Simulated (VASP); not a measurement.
# K3P: single point with BLYP+D3(BJ)

The system is K3P.

```
CELL_PARAMETERS angstrom
5.53400 0.00000 0.00000
-2.76700 4.79259 0.00000
0.00000 0.00000 9.75929
ATOMIC_POSITIONS crystal
K 0.33333 0.66667 0.58068
K 0.66667 0.33333 0.08068
K 0.66667 0.33333 0.41932
K 0.33333 0.66667 0.91932
K 0.00000 0.00000 0.75000
K 0.00000 0.00000 0.25000
P 0.66667 0.33333 0.75000
P 0.33333 0.66667 0.25000
```

* Program: VASP 6.6.1
* Task: single point
* Functional: BLYP
* Dispersion: D3(BJ)
* Potentials or basis: VASP PAW PBE potentials, release 64 (K_sv, P)
* Cutoff: 520 eV
* k mesh: 6 × 6 × 4
* Occupations: gaussian, width 0.01 eV
* Spin: no spin polarisation
* Dipole correction: no
* Further INCAR settings: ALGO = Normal; EDIFF = 1e-07; NBANDS = 42

The pressure is 0.0 GPa, the band gap on the k mesh is 0.43 eV (least direct gap 0.57 eV) and the dispersion energy per atom is -0.589 eV.

Levels at points of the mesh, in eV from the valence-band top:
```csv
k point,band 28,band 29,band 30,band 31,band 32,band 33,band 34,band 35,band 36,band 37
"(0.00, 0.00, 0.00)",-0.35,-0.35,-0.16,-0.16,-0.14,0.43,3.01,3.06,3.14,3.14
"(0.50, 0.00, 0.00)",-0.89,-0.55,-0.22,-0.12,0.00,1.90,1.98,2.99,3.15,3.32
"(0.00, 0.00, 0.50)",-0.85,-0.26,-0.26,-0.26,-0.26,1.64,1.64,3.49,3.49,3.49
"(0.50, 0.00, 0.50)",-1.03,-0.28,-0.28,-0.06,-0.06,1.84,1.84,3.18,3.18,3.66
```

Wall time 7.6 min on 1 thread of Intel(R) Xeon(R) Platinum 8259CL CPU @ 2.50GHz (Skylake/Cascade Lake) (shared host), peak memory 0.47 GiB.

Caveat: semilocal functionals underestimate gaps, and a narrow one can read as zero; the PAW data sets were made with another functional, which shifts forces and pressure a little. A k mesh can miss the band edges.
